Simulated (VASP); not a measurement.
# AlInAsP (Pmm2) in VASP: a series of runs, part 2 of 2

VASP 6.6.1. Earlier steps stand in the parts before.

### 3 Single point, PBEsol

This run uses another cell than the first one, of 24.62 Å³/atom.

INCAR

```
SYSTEM = AlInAsP
  PREC = Accurate
  ENCUT = 400
  EDIFF = 1E-6
  ISMEAR = -1
  SIGMA = 0.05
  LREAL = .FALSE.
  LASPH = .TRUE.
  NELM = 120
  ALGO = Normal
  ISIF = 2
  LWAVE = .FALSE.
  LCHARG = .FALSE.
  GGA = PS
  NBANDS = 36
  GGA_COMPAT = .FALSE.
```

KPOINTS

```
regular mesh
0
G
  6 6 2
  0 0 0
```

POSCAR

```
AlInAsP
1.0
    2.9390050000      2.9390050000      0.0000000000
   -2.9390050000      2.9390050000      0.0000000000
    0.0000000000      0.0000000000     11.3991750000
In Al P As
2 2 2 2
Direct
    0.0000000000      0.0000000000      0.0000000000
    0.5000000000      0.5000000000      0.2578260000
    0.0000000000      0.0000000000      0.5156520000
    0.5000000000      0.5000000000      0.7578260000
    0.5000000000      0.0000000000      0.1289130000
    0.0000000000      0.5000000000      0.3867390000
    0.5000000000      0.0000000000      0.6367390000
    0.0000000000      0.5000000000      0.8789130000
```

Potentials or basis: VASP PAW PBE potentials, release 64 (In_d, Al, P, As).

Started as:

```bash
> cat potpaw_PBE.64/In_d/POTCAR potpaw_PBE.64/Al/POTCAR potpaw_PBE.64/P/POTCAR potpaw_PBE.64/As/POTCAR > POTCAR
> mpirun -np 1 vasp_std > vasp.out
```

OUTCAR:

```text
SYSTEM = AlInAsP
   PREC = Accurate
   ENCUT = 400
   EDIFF = 1E-6
   ISMEAR = -1
   LREAL = .FALSE.
   LASPH = .TRUE.
   NELM = 120
   ISIF = 2
   GGA = PS

 ion  position               nearest neighbor table
   1  0.000  0.000  0.000-   8 2.49   8 2.49   5 2.55   5 2.55
   2  0.500  0.500  0.258-   6 2.55   6 2.55   5 2.55   5 2.55
   3  0.000  0.000  0.516-   7 2.49   7 2.49   6 2.55   6 2.55
   4  0.500  0.500  0.758-   8 2.49   8 2.49   7 2.49   7 2.49
   5  0.500  0.000  0.129-   1 2.55   1 2.55   2 2.55   2 2.55
   6  0.000  0.500  0.387-   2 2.55   2 2.55   3 2.55   3 2.55
   7  0.500  0.000  0.637-   3 2.49   3 2.49   4 2.49   4 2.49
   8  0.000  0.500  0.879-   4 2.49   4 2.49   1 2.49   1 2.49

  LATTYP: Found a simple tetragonal cell.
 ALAT       =     4.1563807309
 C/A-ratio  =     2.7425723816

  Lattice vectors:

 A1 = (   2.9390050000,   2.9390050000,   0.0000000000)
 A2 = (  -2.9390050000,   2.9390050000,   0.0000000000)
 A3 = (   0.0000000000,   0.0000000000,  11.3991750000)

Analysis of symmetry for initial positions (statically):
=====================================================================
 Subroutine PRICEL returns:
 Original cell was already a primitive cell.

 Routine SETGRP: Setting up the symmetry group for a
 simple tetragonal supercell.

 Subroutine GETGRP returns: Found  4 space group operations
 (whereof  4 operations were pure point group operations)
 out of a pool of 16 trial point group operations.

The static configuration has the point symmetry C_2v.

Analysis of symmetry for dynamics (positions and initial velocities):
=====================================================================
 Subroutine PRICEL returns:
 Original cell was already a primitive cell.

 Routine SETGRP: Setting up the symmetry group for a
 simple tetragonal supercell.

 Subroutine GETGRP returns: Found  4 space group operations
 (whereof  4 operations were pure point group operations)
 out of a pool of 16 trial point group operations.

The dynamic configuration has the point symmetry C_2v.

 Subroutine INISYM returns: Found  4 space group operations
 (whereof  4 operations are pure point group operations),
 and found     1 'primitive' translations

----------------------------------------------------------------------------------------

                                     Primitive cell

  volume of cell :     196.9265

  direct lattice vectors                    reciprocal lattice vectors
     2.939005000  2.939005000  0.000000000     0.170125604  0.170125604  0.000000000
    -2.939005000  2.939005000  0.000000000    -0.170125604  0.170125604  0.000000000
     0.000000000  0.000000000 11.399175000     0.000000000  0.000000000  0.087725647

  length of vectors
     4.156380731  4.156380731 11.399175000     0.240593936  0.240593936  0.087725647

  position of ions in fractional coordinates (direct lattice)
     0.000000000  0.000000000  0.000000000
     0.500000000  0.500000000  0.257826000
     0.000000000  0.000000000  0.515652000
     0.500000000  0.500000000  0.757826000
     0.500000000  0.000000000  0.128913000
     0.000000000  0.500000000  0.386739000
     0.500000000  0.000000000  0.636739000
     0.000000000  0.500000000  0.878913000

[... 34 lines left out ...]

 Found     32 irreducible k-points:

 Following reciprocal coordinates:
            Coordinates               Weight
  0.000000  0.000000  0.000000      1.000000
  0.166667  0.000000  0.000000      2.000000
  0.000000  0.166667  0.000000      2.000000
  0.333333  0.000000  0.000000      2.000000
  0.000000  0.333333  0.000000      2.000000
  0.500000  0.000000  0.000000      1.000000
[... 16 lines left out ...]
  0.000000  0.500000  0.500000      1.000000
  0.166667  0.166667  0.500000      4.000000
 [... further k-points ...]
   k-points           NKPTS =     32   k-points in BZ     NKDIM =     32   number of bands    NBANDS=     36
   number of dos      NEDOS =    301   number of ions     NIONS =      8
   total plane-waves  NPLWV =  62720
   dimension x,y,z NGX =    28 NGY =   28 NGZ =   80
   dimension x,y,z NGXF=    56 NGYF=   56 NGZF=  160
   ions per type =               2   2   2   2
   NGX,Y,Z   is equivalent  to a cutoff of  11.20, 11.20, 11.67 a.u.
   NGXF,Y,Z  is equivalent  to a cutoff of  22.40, 22.40, 23.33 a.u.
 SYSTEM =  AlInAsP
   PREC   = accura    normal or accurate (medium, high low for compatibility)
   ISTART =      0    job   : 0-new  1-cont  2-samecut
   ICHARG =      2    charge: 1-file 2-atom 10-const
   ISPIN  =      1    spin polarized calculation?
   LNONCOLLINEAR =      F non collinear calculations
   LSORBIT =      F    spin-orbit coupling
   LASPH  =      T    aspherical Exc in radial PAW
   ENCUT  =  400.0 eV  29.40 Ry    5.42 a.u.   6.78  6.78 18.59*2*pi/ulx,y,z
   NELM   =    120;   NELMIN=  2; NELMDL= -5     # of ELM steps
   EDIFF  = 0.1E-05   stopping-criterion for ELM
   LREAL  =      F    real-space projection
   EDIFFG = 0.1E-04   stopping-criterion for IOM
   NSW    =      0    number of steps for IOM
   IBRION =     -1    ionic relax: 0-MD 1-quasi-New 2-CG
   NFREE  =      0    steps in history (QN), initial steepest desc. (CG)
   ISIF   =      2    stress and relaxation
   ISYM   =      2    0-nonsym 1-usesym 2-fastsym
   POTIM  = 0.5000    time-step for ionic-motion
   TEBEG  =    0.0;   TEEND  =   0.0 temperature during run
   PSTRESS=    0.0 pullay stress
   NELECT =      52.0000    total number of electrons
   NUPDOWN=      -1.0000    fix difference up-down
   EMIN   =  10.00;   EMAX   =-10.00  energy-range for DOS
   EFERMI =   0.00;   METHOD = LEGACY
   ISMEAR =    -1;   SIGMA  =   0.05  broadening in eV -4-tet -1-fermi 0-gaus
   EFERMI_NEDOS =   21; number of points for ismear=-14 and -15
   IALGO  =     38    algorithm
   IMIX   =      4    mixing-type and parameters
     AMIX     =   0.40;   BMIX     =  1.00
     AMIX_MAG =   1.60;   BMIX_MAG =  1.00
  volume/ion in A,a.u.               =      24.62       166.12
  Fermi-wavevector in a.u.,A,eV,Ry     =   1.050287  1.984754 15.008620  1.103102
  Thomas-Fermi vector in A             =   2.185284
   LORBIT       =      0    0 simple, 1 ext, 2 COOP (PROOUT), +10 PAW based schemes
   GGA     = PS    functional components
   LHFCALC =     F    Hartree Fock is set to
   AEXX    =    0.0000 exact exchange contribution
   IVDW    =     0    specifies the selected vdW correction
   LEPSILON=     F    determine dielectric tensor
   LRPA    =     F    only Hartree local field effects (RPA)
 non-spin polarized calculation
  energy-cutoff  :      400.00
  volume of cell :      196.93
 maximum number of plane-waves:      3636
   NGX = 13   NGY = 13   NGZ = 37

 number of electron      51.9999996 magnetization

 Free energy of the ion-electron system (eV)
  ---------------------------------------------------
  ext. energy  EPLUGINS =         0.00000000
  ---------------------------------------------------
  free energy    TOTEN  =       -38.15018770 eV

  energy without entropy =      -38.15018492  energy(sigma->0) =      -38.15018631

 E-fermi :   4.8000     XC(G=0):  -9.2296

 val. band max:        4.3174248986   @ k =   0.0000   0.0000   0.0000
 cond. band min:       5.2644141000   @ k =   0.0000   0.0000   0.0000
 fundamental gap:      0.9469892014
 Fermi energy:         4.7999622784

 k-point     1 :       0.0000    0.0000    0.0000
  band No.  band energies     occupation
      1     -10.0673      2.00000
      2      -9.8975      2.00000
      3      -9.8285      2.00000
      4      -9.7796      2.00000
      5      -9.7700      2.00000
      6      -9.7227      2.00000
[... 925 lines left out ...]
     35       8.9302      0.00000
     36       9.1193      0.00000

 [... further k-points ...]
[... 5 lines left out ...]
  --------------------------------------------------------------------------------------
  -------------------------------------------------------------------------------------
  Total       -1.6065122     -1.6065122     -0.2785692     -0.6480508      0.0000000      0.0000000
  in kB      -13.0704500    -13.0704500     -2.2664161     -5.2724877      0.0000000      0.0000000
  external PRESSURE =      -9.4691054 kB  Pullay stress =       0.0000000 kB

 VOLUME and BASIS-vectors are now :
 -----------------------------------------------------------------------------
  energy-cutoff  :      400.00
  volume of cell :      196.93
      direct lattice vectors                 reciprocal lattice vectors
     2.939005000  2.939005000  0.000000000     0.170125604  0.170125604  0.000000000
    -2.939005000  2.939005000  0.000000000    -0.170125604  0.170125604  0.000000000
     0.000000000  0.000000000 11.399175000     0.000000000  0.000000000  0.087725647

 POSITION                                       TOTAL-FORCE (eV/Angst)
 -----------------------------------------------------------------------------------
      0.00000      0.00000      0.00000         0.000000      0.000000      1.295251
      0.00000      2.93900      2.93900         0.000000      0.000000      0.056895
      0.00000      0.00000      5.87801         0.000000      0.000000     -1.069354
      0.00000      2.93900      8.63859         0.000000      0.000000     -0.043712
      1.46950      1.46950      1.46950         0.000000      0.000000      0.077643
     -1.46950      1.46950      4.40851         0.000000      0.000000      1.162742
      1.46950      1.46950      7.25830         0.000000      0.000000     -0.041183
     -1.46950      1.46950     10.01888         0.000000      0.000000     -1.438281
 -----------------------------------------------------------------------------------
    total drift:                               -0.000000      0.000000      0.000610

  FREE ENERGIE OF THE ION-ELECTRON SYSTEM (eV)
  ---------------------------------------------------
  free  energy   TOTEN  =       -38.1501877028 eV

  energy  without entropy=      -38.1501849173  energy(sigma->0) =      -38.15018631
```

Wall time 4.6 min (1 thread of Intel Xeon 8481C, shared host); peak memory 0.32 GiB.

What came out:

- Free energy: -38.1502 eV
- Pressure: -0.9 GPa
- Largest force: 1.438 eV/Å
- Band gap on the k mesh: 0.95 eV

Forces in eV/Å, atoms in the order of the input:
```
In   0.000  0.000  1.295
In   0.000  0.000  0.057
Al   0.000  0.000 -1.069
Al   0.000  0.000 -0.044
P    0.000  0.000  0.078
P    0.000  0.000  1.163
As   0.000  0.000 -0.041
As   0.000  0.000 -1.438
```

Levels at points of the mesh, in eV from the valence-band top:
| k point | band 23 | band 24 | band 25 | band 26 | band 27 | band 28 | band 29 | band 30 |
| --- | --- | --- | --- | --- | --- | --- | --- | --- |
| (0.00, 0.00, 0.00) | -1.47 | -0.10 | -0.09 | 0.00 | 0.95 | 1.28 | 1.79 | 2.26 |
| (0.50, 0.00, 0.00) | -1.04 | -0.89 | -0.88 | -0.84 | 1.51 | 1.52 | 2.82 | 2.89 |
| (0.00, 0.50, 0.00) | -0.93 | -0.87 | -0.86 | -0.86 | 1.49 | 1.52 | 2.83 | 2.83 |
| (0.50, 0.50, 0.00) | -2.23 | -2.21 | -2.21 | -2.21 | 1.44 | 1.48 | 2.18 | 2.19 |
| (0.00, 0.00, 0.50) | -0.83 | -0.79 | -0.46 | -0.45 | 1.37 | 1.61 | 2.27 | 2.44 |
| (0.50, 0.00, 0.50) | -1.37 | -1.14 | -1.05 | -0.89 | 2.25 | 2.29 | 2.40 | 2.52 |
| (0.00, 0.50, 0.50) | -1.39 | -1.35 | -0.94 | -0.86 | 2.19 | 2.27 | 2.46 | 2.46 |
| (0.50, 0.50, 0.50) | -2.57 | -2.56 | -2.54 | -2.49 | 2.21 | 2.39 | 2.66 | 2.82 |

Caveat: the PAW data sets were made with another functional, which shifts forces and pressure a little; spin-orbit coupling is left out, which moves the levels of the heavy elements.
